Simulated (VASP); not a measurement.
Runs of VASP 6.6.1 on MgSe. The structure is that of space group I4/mmm (No. 139), or close to it. The cells are those of the table. 

```csv
cell,gap on the mesh (eV),pressure (GPa)
"a = 3.859, b = 3.859, c = 4.047 Å, angles 58.4, 58.4, 63.2°, 2 atoms",1.37,-1.6
"a = 3.952, b = 3.952, c = 4.047 Å, angles 59.2, 59.2, 61.6°, 2 atoms",1.43,(a)
"a = 3.809, b = 3.809, c = 3.951 Å, angles 58.8, 58.8, 62.5°, 2 atoms",(b),0.8
"a = 3.905, b = 3.905, c = 4.047 Å, angles 58.8, 58.8, 62.4°, 2 atoms",1.39,-3.5
"a = 3.856, b = 3.856, c = 3.951 Å, angles 59.2, 59.2, 61.6°, 2 atoms",(c),-1.3
```

Alike in all rows: task single point; level PBEsol; potentials or basis VASP PAW PBE potentials, release 64 (Mg, Se); no spin polarisation; k mesh 8 × 8 × 8; cutoff (eV) 600; smearing gaussian 0.05 eV.

Question: Estimate the missing entries.

Answer: (a) -5.0; (b) 1.48; (c) 1.52.

Caveats: the PAW data sets were made with another functional, which shifts forces and pressure a little.

A k mesh can miss the band edges, and the runs leave out spin-orbit coupling on Se.

Time and hardware: 5 timed runs behind this (PBEsol single point; inputs of 2 atoms) took 15 to 30 s of wall time each (median 20 s), on one MPI rank of Intel Xeon 6975P-C. Launch command: `mpirun -np 1 vasp_std > vasp.out`. The hosts were shared with other jobs.
